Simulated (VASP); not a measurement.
Crystal: Li.

```
Li
1.0
    -1.75465    1.75465    1.75465
     1.75465   -1.75465    1.75465
     1.75465    1.75465   -1.75465
Li
1
Cartesian
  0.0000 0.0000 0.0000
```

- Program: VASP 6.6.1
- Task: relaxation of volume and atoms at fixed shape
- Functional: PBE
- Potentials or basis: VASP PAW PBE potentials, release 64 (Li_sv)
- Cutoff: 750 eV
- k mesh: 8 × 8 × 8
- Occupations: methfessel-paxton, width 0.02 eV
- Spin: no spin polarisation

At the start: pressure -0.9 GPa; volume 21.61 Å³/atom.

Problem. How do energy, volume and symmetry change on relaxing?

Solution. Over 3 steps the energy falls by 3.9 meV/atom and the volume is 20.36 Å³/atom (-5.8 %); space group Im-3m (No. 229, to 0.1 Å) before and after.

The path:
| step | energy change (eV) | largest force (eV/Å) | pressure (GPa) | volume (Å³) |
| --- | --- | --- | --- | --- |
| 1 | 0.0000 | 0.0000 | -0.87 | 21.61 |
| 2 | -0.0017 | 0.0000 | -0.66 | 21.25 |
| 3 | -0.0039 | 0.0000 | -0.09 | 20.36 |

Final structure:
```yaml
crystal:
  lattice:
    - [-1.72011, 1.72011, 1.72011]
    - [1.72011, -1.72011, 1.72011]
    - [1.72011, 1.72011, -1.72011]
  atoms:
    - { symbol: Li, position: [0.00000, 0.00000, 0.00000] }
```

Timing: the PBE cell relaxation behind this took 13 s of wall time on one MPI rank of Intel Xeon 8481C. Launch command: `mpirun -np 1 vasp_std > vasp.out`. The host was shared with other jobs.
